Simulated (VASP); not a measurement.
The system is Ga2PN.

```
CELL_PARAMETERS angstrom
1.76122 1.01684 5.81678
-1.76122 1.01684 5.81678
0.00000 -2.03368 5.81678
ATOMIC_POSITIONS crystal
N 0.00071 0.00071 0.00071
P 0.50122 0.50122 0.50122
Ga 0.63539 0.63539 0.63539
Ga 0.11268 0.11268 0.11268
```

Base run:

| Property | Result |
| --- | --- |
| Program | VASP 6.6.1 |
| Functional | PBE |
| Potentials or basis | VASP PAW PBE potentials, release 64 (N, P, Ga_d) |
| Cutoff | 600 eV |
| k mesh | 6 × 6 × 6 |
| Occupations | fermi-dirac, width 0.02 eV |
| Spin | no spin polarisation |

Its results: band gap on the k mesh zero (bands 18 and 19 overlap by 0.05 eV); pressure 3.7 GPa; largest force 0.115 eV/Å.

Task: The run is repeated on the same cell with these changes: k mesh from 6 × 6 × 6 to 2 × 2 × 2. What comes out?

Result: Band gap on the k mesh zero (filled and empty bands touch); pressure 9.5 GPa; largest force 1.217 eV/Å.

Caveats: some runs use coarse meshes; semilocal functionals underestimate gaps, and a narrow one can read as zero; the cell stands under pressure (at least some runs); forces of over 1 eV/Å act on the atoms, so gaps and moduli don't describe the material at rest (at least some runs).

Cost: of two timed runs behind this (PBE single point; inputs of 4 atoms), the shorter took 33 s of wall time and the longer 2.1 min, on one MPI rank of Intel Xeon 8481C. Launch command: `mpirun -np 1 vasp_std > vasp.out`. The hosts were shared with other jobs.
